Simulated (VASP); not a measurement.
# NaI4 (P4/mmm) in VASP: notebook, part 3 of 3

VASP 6.6.1.

## (4) Relaxation of cell and atoms, PBE+D3(BJ)

Input file INCAR:

```
SYSTEM = NaI4
ALGO     = Normal         ! electronic algorithm
EDIFF    = 1E-6           ! SCF threshold, eV
EDIFFG   = -0.04          ! ionic threshold
ENCUT    = 600            ! plane-wave cutoff, eV
GGA      = PE             ! functional
IBRION   = 2              ! ionic algorithm
ISIF     = 3              ! what is computed and relaxed
ISMEAR   = 0              ! smearing method
IVDW     = 12             ! dispersion correction
LASPH    = .TRUE.         ! aspherical terms in the spheres
LCHARG   = .FALSE.        ! write CHGCAR
LREAL    = .FALSE.        ! projectors in reciprocal space
LWAVE    = .FALSE.        ! write WAVECAR
NELM     = 60             ! most SCF steps
NSW      = 90             ! ionic steps
PREC     = Accurate       ! precision mode
SIGMA    = 0.1            ! smearing width, eV
```

Input file KPOINTS:

```
k-points
0
G
  4 4 2
  0 0 0
```

Input file POSCAR:

```
NaI4
1.0
    4.4045436000      0.0000000000      0.0000000000
    0.0000000000      4.4045436000      0.0000000000
    0.0000000000      0.0000000000      7.5063179100
Na I
1 4
Direct
    0.5000000000      0.5000000000      0.0000000000
    0.0000000000      0.5000000000      0.7657761100
    0.5000000000      0.0000000000      0.7657761100
    0.0000000000      0.5000000000      0.2342238900
    0.5000000000      0.0000000000      0.2342238900
```

On the command line:

```sh
> cat potpaw_PBE.64/Na_pv/POTCAR potpaw_PBE.64/I/POTCAR > POTCAR
> mpirun -np 1 vasp_std > vasp.out
```

Wall time 10 min (1 thread of Intel Xeon 8259CL, shared host); peak memory 0.3 GiB.

Results (log left out):

- Free energy: -10.1953 eV
- Relaxed volume: 40.07 Å³/atom
- Relaxed cell: a = 4.789 Å, b = 4.789 Å, c = 8.735 Å, α = 90.00°, β = 90.00°, γ = 90.00°
- Space group after relaxing (to 0.1 Å): P4/mmm (No. 123)
- Energy gained by relaxing: 432.8 meV/atom
- Ionic steps: 14
- Pressure after relaxing: -0.1 GPa
- Largest force after relaxing: 0.007 eV/Å
- Band gap on the k mesh: zero (an odd number of electrons rules out a gap without spin polarisation)
- Dispersion energy per atom: -0.266 eV

Forces in eV/Å, atoms in the order of the input:
```
Na   0.000  0.000  0.000
I    0.000  0.000  0.007
I    0.000  0.000  0.007
I    0.000  0.000 -0.007
I    0.000  0.000 -0.007
```

The path:
```
step  energy change (eV)  largest force (eV/Å)  pressure (GPa)  volume (Å³)
   1              0.0000                1.5314           15.03       145.62
   2             -1.9194                0.1987           -1.21       211.11
   3             -1.9701                0.3460            0.11       196.42
   4             -1.9714                0.3249           -0.08       198.19
   5             -2.0709                0.2361           -0.05       199.26
   6             -2.1447                0.0804            0.38       201.01
   7             -2.1463                0.0963            0.30       200.84
   8             -2.1514                0.0676           -0.05       203.93
   9             -2.1514                0.0632           -0.11       204.45
  10             -2.1532                0.0575           -0.10       204.09
  11             -2.1575                0.0403           -0.06       203.02
  12             -2.1617                0.0036            0.02       200.90
  13             -2.1637                0.0020           -0.06       200.61
  14             -2.1642                0.0074           -0.13       200.33
```

Final structure:
```
Na I
1.0
     4.78906    0.00000    0.00000
     0.00000    4.78906    0.00000
     0.00000    0.00000    8.73453
Na I
1 4
Direct
  0.50000 0.50000 0.00000
  0.00000 0.50000 0.74170
  0.50000 0.00000 0.74170
  0.00000 0.50000 0.25830
  0.50000 0.00000 0.25830
```

Levels at points of the mesh, in eV from the Fermi level:
| k point | band 13 | band 14 | band 15 | band 16 | band 17 | band 18 | band 19 | band 20 | band 21 |
| --- | --- | --- | --- | --- | --- | --- | --- | --- | --- |
| (0.00, 0.00, 0.00) | -2.17 | -1.46 | -0.38 | 0.30 | 0.30 | 0.41 | 0.41 | 3.35 | 3.80 |
| (0.50, 0.00, 0.00) | -2.14 | -2.10 | -2.06 | -1.97 | -1.94 | -1.34 | -1.33 | 4.72 | 5.06 |
| (0.50, 0.50, 0.00) | -2.49 | -1.24 | -1.24 | 1.02 | 1.10 | 1.13 | 1.19 | 3.38 | 3.94 |
| (0.00, 0.00, 0.50) | -3.02 | -0.99 | -0.93 | 0.34 | 0.34 | 0.36 | 0.36 | 3.89 | 4.04 |
| (0.50, 0.00, 0.50) | -2.13 | -2.10 | -2.04 | -2.03 | -2.01 | -1.99 | -1.97 | 5.27 | 5.77 |
| (0.50, 0.50, 0.50) | -1.96 | -1.91 | -1.91 | 1.07 | 1.07 | 1.14 | 1.15 | 4.00 | 4.68 |

Caveat: the k points lie up to 0.36 Å⁻¹ apart in the final cell, too coarse for converged energies and pressures of a metal; the volume moved by over 15 % at a fixed basis, so the end points are rough; spin-orbit coupling is left out, which moves the levels of the heavy elements; an odd number of electrons without spin polarisation forces a metal; a magnetic or distorted state may lie lower.

## (5) Single point, PBE+D3(BJ)

This run uses another cell than the first one, of 39.56 Å³/atom.

Input file INCAR:

```
SYSTEM = NaI4
PREC     = Accurate       ! precision mode
ENCUT    = 520            ! plane-wave cutoff, eV
EDIFF    = 1E-7           ! SCF threshold, eV
ISMEAR   = 0              ! smearing method
SIGMA    = 0.1            ! smearing width, eV
LREAL    = .FALSE.        ! projectors in reciprocal space
LASPH    = .TRUE.         ! aspherical terms in the spheres
NELM     = 80             ! most SCF steps
ALGO     = Normal         ! electronic algorithm
ISIF     = 2              ! what is computed and relaxed
LWAVE    = .FALSE.        ! write WAVECAR
LCHARG   = .FALSE.        ! write CHGCAR
GGA      = PE             ! functional
IVDW     = 12             ! dispersion correction
NBANDS   = 26             ! bands
```

Input file KPOINTS:

```
regular mesh
0
G
  8 8 6
  0 0 0
```

Input file POSCAR:

```
NaI4
1.0
    4.7682536710      0.0000000000      0.0000000000
    0.0000000000      4.7682536710      0.0000000000
    0.0000000000      0.0000000000      8.7004294875
Na I
1 4
Direct
    0.5000000000      0.5000000000      0.0000000000
    0.0000000000      0.5000000000      0.7409650516
    0.5000000000      0.0000000000      0.7409650516
    0.0000000000      0.5000000000      0.2590349484
    0.5000000000      0.0000000000      0.2590349484
```

On the command line:

```sh
> cat potpaw_PBE.64/Na_pv/POTCAR potpaw_PBE.64/I/POTCAR > POTCAR
> mpirun -np 1 vasp_std > vasp.out
```

It took 8.1 min on 1 thread of Intel Xeon 8259CL, shared host; peak memory 0.45 GiB.

The run converged. Its results:

```
Free energy                : -10.2965 eV
Pressure                   : 0.0 GPa
Band gap on the k mesh     : zero (an odd number of electrons rules out a gap without spin polarisation)
Dispersion energy per atom : -0.270 eV
```

Levels at points of the mesh, in eV from the Fermi level:
```
           k point  band 13  band 14  band 15  band 16  band 17  band 18  band 19  band 20  band 21  band 22
(0.00, 0.00, 0.00)    -2.31    -1.58    -0.47     0.22     0.22     0.33     0.33     3.22     3.65     4.18
(0.50, 0.00, 0.00)    -2.26    -2.22    -2.21    -2.06    -2.05    -1.46    -1.46     4.60     4.93     5.96
(0.50, 0.50, 0.00)    -2.64    -1.36    -1.36     0.93     1.04     1.06     1.16     3.22     3.80     5.76
(0.00, 0.00, 0.50)    -3.19    -1.12    -1.04     0.26     0.26     0.28     0.28     3.75     3.88     4.77
(0.50, 0.00, 0.50)    -2.27    -2.25    -2.15    -2.14    -2.13    -2.12    -2.08     5.18     5.67     6.57
(0.50, 0.50, 0.50)    -2.10    -2.03    -2.03     0.99     0.99     1.10     1.12     3.87     4.56     4.68
```

Caveat: spin-orbit coupling is left out, which moves the levels of the heavy elements; an odd number of electrons without spin polarisation forces a metal; a magnetic or distorted state may lie lower.

## (6) Single point, PBE+D3(BJ)

This run uses another cell than the first one, of 39.56 Å³/atom.

Input file INCAR:

```
  PREC = Accurate
  ENCUT = 520
  EDIFF = 1E-7
  ISMEAR = 0
  SIGMA = 0.1
  LREAL = F
  LASPH = T
  NELM = 60
  ALGO = Normal
  ISIF = 2
  LWAVE = F
  LCHARG = F
  GGA = PE
  IVDW = 12
  NBANDS = 26
```

Input file KPOINTS:

```
Automatic mesh
0
Gamma
  8 8 6
```

POSCAR is that of step 5.

Potentials or basis: VASP PAW PBE potentials, release 64 (Na_pv, I).

On the command line:

```sh
> cat potpaw_PBE.64/Na_pv/POTCAR potpaw_PBE.64/I/POTCAR > POTCAR
> mpirun -np 1 vasp_std > vasp.out
```

Run time: 7.9 min. Hardware: 1 thread of Intel Xeon 8259CL, shared host; peak memory 0.45 GiB.

Results (log left out):

```
Free energy                : -10.2965 eV
Pressure                   : 0.0 GPa
Band gap on the k mesh     : zero (an odd number of electrons rules out a gap without spin polarisation)
Dispersion energy per atom : -0.270 eV
```

Levels at points of the mesh, in eV from the Fermi level:
| k point | band 15 | band 16 | band 17 | band 18 | band 19 | band 20 |
| --- | --- | --- | --- | --- | --- | --- |
| (0.00, 0.00, 0.00) | -0.47 | 0.22 | 0.22 | 0.33 | 0.33 | 3.22 |
| (0.50, 0.00, 0.00) | -2.21 | -2.06 | -2.05 | -1.46 | -1.46 | 4.60 |
| (0.50, 0.50, 0.00) | -1.36 | 0.93 | 1.04 | 1.06 | 1.16 | 3.22 |
| (0.00, 0.00, 0.50) | -1.04 | 0.26 | 0.26 | 0.28 | 0.28 | 3.75 |
| (0.50, 0.00, 0.50) | -2.15 | -2.14 | -2.13 | -2.12 | -2.08 | 5.18 |
| (0.50, 0.50, 0.50) | -2.03 | 0.99 | 0.99 | 1.10 | 1.12 | 3.87 |

Caveat: spin-orbit coupling is left out, which moves the levels of the heavy elements; an odd number of electrons without spin polarisation forces a metal; a magnetic or distorted state may lie lower.

## (7) Overview

```tsv
task	cell	k mesh	cutoff (eV)	gap on the mesh (eV)	pressure (GPa)	largest force (eV/Å)
single point	a = 4.405, b = 4.405, c = 7.506 Å, 5 atoms, atomic positions A	4 × 4 × 2	520	none	15.0	1.53
single point	a = 4.781, b = 4.781, c = 8.619 Å, 5 atoms, atomic positions B	4 × 4 × 2	520	none	0.1	-
relaxation of cell and atoms	relaxed from a = 4.405, b = 4.405, c = 7.506 Å, 5 atoms, atomic positions A	4 × 4 × 2	600	none	-0.1	0.01
single point	a = 4.768, b = 4.768, c = 8.700 Å, 5 atoms, atomic positions C	8 × 8 × 6	520	none	0.0	-
```

Alike in all rows: level PBE+D3(BJ); potentials or basis VASP PAW PBE potentials, release 64 (Na_pv, I); no spin polarisation; smearing gaussian 0.1 eV.

Caveats: some runs use coarse meshes; spin-orbit coupling is left out, which moves the levels of the heavy elements; an odd number of electrons without spin polarisation forces a metal; a magnetic or distorted state may lie lower; the volume moved by over 15 % at a fixed basis, so the end points are rough (at least some runs).

Total energies depend on the potentials used, so only differences within one code and one set of settings carry meaning.
